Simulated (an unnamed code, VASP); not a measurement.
## AlNi3 in VASP and in the unnamed code

```xyz
20
Lattice="4.9210 0.0000 0.0000 -2.4605 4.2617 0.0000 0.0000 0.0000 22.0360" Properties=species:S:1:pos:R:3 pbc="T T T"
Ni    1.2270    2.1327    7.0580
Ni    2.4605   -0.0037    7.0580
Ni   -1.2270    2.1327    7.0580
Ni   -1.2365    3.5550    9.0139
Ni    0.0000    1.4133    9.0139
Ni    1.2365    3.5550    9.0139
Ni    3.6907    0.7103   11.0180
Ni    2.4605    2.8411   11.0180
Ni    1.2302    0.7103   11.0180
Ni    1.2365    2.1272   13.0221
Ni    2.4605    0.0072   13.0221
Ni   -1.2365    2.1272   13.0221
Ni   -1.2270    3.5496   14.9780
Ni    0.0000    1.4243   14.9780
Ni    1.2270    3.5496   14.9780
Al    0.0000    0.0000    6.9573
Al    2.4605    1.4206    9.0237
Al    0.0000    2.8411   11.0180
Al    4.9210    0.0000   13.0122
Al    2.4605    1.4206   15.0786
```

Alike in both runs: functional LDA; k mesh 6 × 6 × 1; occupations methfessel-paxton of order 1, width 0.1 eV; no spin polarisation.

The unnamed code relaxed the structure, and its values are those at the end. VASP's run is a single point on that final structure, the one shown.

|  | VASP | unnamed code |
| --- | --- | --- |
| version | VASP 6.6.1 | unnamed code |
| potentials or method | VASP PAW LDA potentials, release 64 (Ni, Al) | scalar-relativistic, plane waves, PAW |
| plane-wave cutoff (eV) | 520 | 420 |
| valence electrons in the cell | 165 | 285 |

```tsv
	VASP	unnamed code	unnamed code less VASP
gap on the k mesh at the Fermi level (eV)	none	none	-
rms of the force components (eV/Å)	0.007	0.005	-0.0017
```

The unnamed code warns that its potentials were made for another functional, while VASP's fit it. LDA's correlation is that of Perdew and Zunger in VASP and of Perdew and Wang (1992) in the unnamed code. A gap of «none» marks a metal or a gap that the smearing closes. VASP's potentials hold 165 valence electrons a cell and the unnamed code's 285, so a difference there can come from the potentials and not from the codes. The unnamed code's warnings: structure snapped to symmetry.

Run times:

- unnamed code: 51 s of wall time on 4 threads of an Intel Xeon Platinum 8259CL (Skylake/Cascade Lake), started by `dft run input.yaml --threads 4 --pin off --max-ram 10240MiB --backend cpu --events-out ev --progress --plain --runs-dir out`.

Each time is that of a single run on a shared host, so it is rough. The unnamed code's time covers its whole relaxation, of 3 steps. The unnamed code was a development build.
